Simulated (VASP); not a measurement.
A run of VASP 6.6.1 is set up as follows.

Contents of INCAR:

```
PREC     = Accurate       # precision mode
ENCUT    = 410            # plane-wave cutoff, eV
EDIFF    = 1E-6           # SCF threshold, eV
ISMEAR   = 0              # smearing method
SIGMA    = 0.01           # smearing width, eV
LREAL    = Auto         
LASPH    = T              # aspherical terms in the spheres
NELM     = 120            # most SCF steps
ALGO     = Normal         # electronic algorithm
ISIF     = 2              # what is computed and relaxed
LWAVE    = F              # write WAVECAR
LCHARG   = F              # write CHGCAR
GGA      = CA             # functional
NBANDS   = 126            # bands
GGA_COMPAT= F            
NELMDL   = -8
```

File KPOINTS:

```
regular mesh
0
Gamma
  4 4 1
```

POSCAR

```
ReS2
1.0
    6.2935644895     -0.0070037520      0.0000000000
    3.0843858847      5.6060073116      0.0000000000
    0.0000000000      0.0000000000     23.0000000000
Re S
8 16
Direct
    0.1325468058      0.1857102495      0.3655570038
    0.2553899759      0.5603074154      0.3703379172
    0.7060514580      0.1583824771      0.3672382123
    0.6818775188      0.5873566105      0.3685767842
    0.9447110364      0.5714867965      0.6296620789
    1.0675541884      0.9460840320      0.6344429896
    1.5182234074      0.5444377055      0.6314232258
    1.4940495038      0.9734118000      0.6327617847
    0.8778976501      0.7768355018      0.3169534450
    0.3389202971      0.8085715809      0.3097477055
    0.0490833284      0.9374037363      0.4261839457
    0.0099926920      0.4779634983      0.4356323509
    0.5100356850      0.9690022918      0.4188456019
    0.8385478391      0.3149909072      0.2925151378
    0.5499847898      0.4297699698      0.4433540348
    0.3780221890      0.2679511787      0.3002196191
    1.6900652234      1.1627922819      0.5811544174
    1.1510175470      1.1943908571      0.5738160773
    0.8611805092      1.3232230690      0.6902523427
    0.8220787673      0.8638435537      0.6997803238
    1.3222032461      1.3549590049      0.6830465827
    1.6501162727      0.7020246548      0.5566459468
    1.3615531379      0.8168038584      0.7074848532
    1.1901083130      0.6538311998      0.5643676185
```

Potentials or basis: VASP PAW LDA potentials, release 64 (Re_sv_GW, S).

Command:

```bash
$ cat potpaw_LDA.64/Re_sv_GW/POTCAR potpaw_LDA.64/S/POTCAR > POTCAR
$ mpirun -np 1 vasp_std > vasp.out
```

(1) Predict the band gap on the k mesh.

(2) What does it give for the largest force?

## Answers

(1) 1.39 eV.

(2) 0.041 eV/Å.

Caveat: spin-orbit coupling is left out, which moves the levels of the heavy elements.

Run time: the LDA single point behind this (24 atoms in its input) needed 38 min on one MPI rank of Intel Xeon Platinum 8559C (Emerald Rapids). The host was shared, so the time is rough.
